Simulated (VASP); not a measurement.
# InGaO: relaxation of cell and atoms with PBE

InGaO:

```xyz
3
Lattice="4.1318 0.0000 0.0000 -2.0659 3.5783 0.0000 0.0000 0.0000 3.5879" Properties=species:S:1:pos:R:3 pbc="T T T"
In    0.0000    2.3855    0.0000
Ga    0.0000    0.0000    1.7939
O     2.0659    1.1928    1.7939
```

The cell was generated, and may not be a known phase.

```yaml
Program: VASP 6.6.1
Task: relaxation of cell and atoms
Functional: PBE
Potentials_or_basis: VASP PAW PBE potentials, release 64 (In_d, Ga_d, O)
Cutoff: 600 eV
k_mesh: 4 × 4 × 4
Occupations: gaussian, width 0.15 eV
Spin: no spin polarisation
Dipole_correction: no
Further_INCAR_settings: ALGO = Normal; EDIFF = 1e-07; IBRION = 2; EDIFFG = -0.08; NSW = 36; ISIF = 3
```

The relaxed volume is 18.25 Å³/atom and the relaxed cell is a = 3.562 Å, b = 3.562 Å, c = 4.983 Å, α = 90.00°, β = 90.00°, γ = 120.00°. The space group after relaxing (to 0.1 Å) is P-6m2 (No. 187) and the energy gained by relaxing is 187.0 meV/atom. The ionic steps are 12. The pressure after relaxing is 0.0 GPa and the band gap on the k mesh is zero (bands 16 and 17 overlap by 0.39 eV).

Stress tensor (GPa, compression positive):
```
 0.15  0.00  0.00
 0.00  0.15  0.00
 0.00  0.00 -0.37
```

The path:
```
step  energy change (eV)  largest force (eV/Å)  pressure (GPa)  volume (Å³)
   1              0.0000                0.0000           -1.91        53.05
   2             -0.0646                0.0000            0.51        51.42
   3             -0.0966                0.0000            4.31        49.32
   4             -0.1411                0.0000            4.10        49.69
   5             -0.2619                0.0000            3.60        50.65
   6             -0.4725                0.0000            3.03        51.92
   7             -0.1644                0.0000            5.16        52.08
   8             -0.5359                0.0000            3.30        52.28
   9             -0.5325                0.0000            3.60        52.35
  10             -0.5481                0.0000           -2.10        56.55
  11             -0.5597                0.0000           -0.06        54.82
  12             -0.5609                0.0000           -0.02        54.75
```

Final structure:
```
CELL_PARAMETERS angstrom
3.56211 0.00000 0.00000
-1.78105 3.08487 0.00000
0.00000 0.00000 4.98277
ATOMIC_POSITIONS crystal
In 0.33333 0.66667 0.00000
Ga 0.00000 0.00000 0.50000
O 0.66667 0.33333 0.50000
```

Levels at points of the mesh, in eV from the Fermi level:
```
           k point  band 14  band 15  band 16  band 17  band 18  band 19
(0.00, 0.00, 0.00)    -4.41    -4.41    -1.37     0.93     5.17     5.17
(0.50, 0.00, 0.00)    -3.90    -3.37    -1.93     0.61     1.82     4.44
(0.00, 0.00, 0.50)    -4.41    -4.41    -2.64     4.88     5.79     6.14
(0.50, 0.00, 0.50)    -4.72    -3.91    -0.79    -0.39     1.69     4.43
```

It took 4 min on 1 thread of Intel Xeon 8481C, with other jobs on the host, peak memory 0.21 GiB.

Caveat: the k points lie up to 0.51 Å⁻¹ apart in the final cell; a cell axis changed by over 15 % at a fixed basis, so the end point is rough; spin-orbit coupling is left out, which moves the levels of the heavy elements.
